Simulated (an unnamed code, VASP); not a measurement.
**Two plane-wave programs on NaTi2Pt3**

Contents of INCAR:

```
SYSTEM = NaTi2Pt3
ALGO = Normal
EDIFF = 1E-6
ENCUT = 520
GGA = PE
ISIF = 2
ISMEAR = 0
ISPIN = 2
LASPH = .TRUE.
LCHARG = .TRUE.
LELF = .TRUE.
LMAXMIX = 4
LORBIT = 11
LREAL = .FALSE.
LVHAR = .TRUE.
LWAVE = .FALSE.
MAGMOM = 0 1 1 0 0 0
NBANDS = 44
NELM = 150
PREC = Accurate
SIGMA = 0.1
```

File KPOINTS:

```
k-points
0
G
  6 6 4
  0 0 0
```

The input POSCAR:

```
NaTi2Pt3
1.0
    4.4847468072      0.0000000000      0.0000000000
   -2.2423734036      3.8839046646      0.0000000000
    0.0000000000      0.0000000000      5.9175138871
Na Ti Pt
1 2 3
Direct
    0.0000000000      0.0000000000      0.0000000000
    0.6666666667      0.3333333333      0.3205261758
    0.3333333333      0.6666666667      0.6794738242
    0.3333333333      0.6666666667      0.2475588865
    0.0000000000      0.0000000000      0.5000000000
    0.6666666667      0.3333333333      0.7524411135
```

Input for the unnamed code:

```yaml
crystal:
  lattice:
    - [4.4847468072, 0.0, 0.0]
    - [-2.2423734036, 3.8839046646, 0.0]
    - [0.0, 0.0, 5.9175138871]
  atoms:
    - { symbol: Na, position: [0.0, 0.0, 0.0] }
    - { symbol: Ti, position: [0.6666666667, 0.3333333333, 0.3205261758], spin: 1.0 }
    - { symbol: Ti, position: [0.3333333333, 0.6666666667, 0.6794738242], spin: 1.0 }
    - { symbol: Pt, position: [0.3333333333, 0.6666666667, 0.2475588865] }
    - { symbol: Pt, position: [0.0, 0.0, 0.5] }
    - { symbol: Pt, position: [0.6666666667, 0.3333333333, 0.7524411135] }
basis:
  ecutwfc: 420
kpoints:
  mp_grid: { grid: [6, 6, 4] }
hamiltonian:
  xc: pbe
scf:
  occupations: { method: gaussian, width: 0.1 }
  lower_state_search: "off"
output:
  forces: true
  stress: true
  eigenvalues: true
  populations: true
magnetization:
  spin_polarized: true
```

Alike in both runs: task single point; functional PBE; k mesh 6 × 6 × 4; occupations gaussian, width 0.1 eV; collinear spin.

```csv
,VASP,unnamed code
version,VASP 6.6.1,unnamed code
potentials or method,"VASP PAW PBE potentials, release 64 (Na_pv, Ti_sv, Pt)","scalar-relativistic, plane waves, PAW"
plane-wave cutoff (eV),520,420
valence electrons in the cell,61,87
```

```csv
,VASP,unnamed code,unnamed code less VASP
gap on the k mesh at the Fermi level (eV),none,none,-
pressure (GPa),0.0,0.1,+0.10
"traceless stress, the component that is largest in VASP (GPa)",0.13,0.10,-0.021
rms of the force components (eV/Å),0.004,0.006,+0.0023
net moment per atom (μB),0.00,0.00,0.000
```

Atom by atom the forces differ by 0.003 eV/Å (rms over components). A gap of «none» marks a metal or a gap that the smearing closes. VASP's potentials hold 61 valence electrons a cell and the unnamed code's 87, so a difference there can come from the potentials and not from the codes. The unnamed code's warnings: seeded moment not kept.

Neither program's run includes spin-orbit coupling.

Cost of the runs:

|  | unnamed code | VASP |
| --- | --- | --- |
| wall time | 51 s | not given |
| run on | 1 thread | 1 core |
| processor | Arm Neoverse N1 | Intel Xeon 6975P-C (Granite Rapids) |
| launch command | `dft run input.yaml --threads 1 --pin off --max-ram 2560MiB --backend cpu --events-out ev --progress --plain --runs-dir out` | `mpirun -np 1 vasp_std > vasp.out` |

Each run was timed once on a host shared with other jobs, which can slow it. A run may also have computed things that aren't shown. The unnamed code was a development build.
